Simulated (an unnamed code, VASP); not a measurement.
CuCl in VASP and in the unnamed code

```
Cu Cl
1.0
     1.89422    1.09363    3.09295
    -1.89422    1.09363    3.09295
     0.00000   -2.18726    3.09295
Cu Cl
1 1
Direct
  0.99149 0.99149 0.99149
  0.24151 0.24151 0.24151
```

Alike in both runs: task single point; functional PBE0; k mesh 6 × 6 × 6; no spin polarisation.

|  | VASP | unnamed code |
| --- | --- | --- |
| version | VASP 6.6.1 | unnamed code |
| potentials or method | VASP PAW PBE potentials, release 64 (Cu, Cl) | plane waves, PAW |
| plane-wave cutoff (eV) | 520 | 420 |
| occupations | gaussian, width 0.01 eV | fixed |
| valence electrons in the cell | 18 | 26 |

```tsv
	VASP	unnamed code	unnamed code less VASP
gap on the k mesh at the Fermi level (eV)	3.10	3.12	+0.025
pressure (GPa)	2.2	2.5	+0.30
```

VASP's potentials hold 18 valence electrons a cell and the unnamed code's 26, so a difference there can come from the potentials and not from the codes. The unnamed code's warnings: stress exchange threshold loose, stress scf threshold loose.

Time and hardware:

- unnamed code: 42 s of wall time on 2 threads of an Intel Xeon 6975P-C (Granite Rapids), started by `dft run input.yaml --threads 2 --pin off --max-ram 2211MiB --backend cpu --events-out ev --progress --plain --runs-dir out`.

Each run was timed once on a shared host, so it is rough. A run may also have computed things that aren't shown. The unnamed code was a development build. These times show the scale of the cost.
